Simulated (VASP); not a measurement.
The system is TaF.

```
Ta F
1.0
     0.00000    2.56084    2.56084
     2.56084    0.00000    2.56084
     2.56084    2.56084    0.00000
Ta F
1 1
Direct
  0.25000 0.25000 0.25000
  0.50000 0.50000 0.50000
```

The cell was generated, and may not be a known phase.

```yaml
Program: VASP 6.6.1
Task: relaxation of cell and atoms
Functional: PBE
Potentials_or_basis: VASP PAW PBE potentials, release 64 (Ta_pv, F)
Cutoff: 600 eV
k_mesh: 7 × 7 × 7
Occupations: gaussian, width 0.2 eV
Spin: no spin polarisation
```

At the start: pressure -12.9 GPa; volume 16.79 Å³/atom.

Task: Where does the relaxation end?

Result: Over 3 steps the energy falls by 82.1 meV/atom and the volume is 14.99 Å³/atom (-10.7 %); space group F-43m (No. 216, to 0.1 Å) before and after.

Step by step:
```
step  energy change (eV)  largest force (eV/Å)  pressure (GPa)  volume (Å³)
   1              0.0000                0.0000          -12.90        33.59
   2             -0.0475                0.0000           16.20        27.44
   3             -0.1641                0.0000           -0.21        29.99
```

Final structure:
```
Ta F
1.0
     0.00000    2.46594    2.46594
     2.46594    0.00000    2.46594
     2.46594    2.46594    0.00000
Ta F
1 1
Direct
  0.25000 0.25000 0.25000
  0.50000 0.50000 0.50000
```

Run time: the PBE cell relaxation behind this (2 atoms in its input) took 29 s on one MPI rank of Intel Xeon 8481C. The command was `mpirun -np 1 vasp_std > vasp.out`. The host was shared with other jobs, which can slow a run.
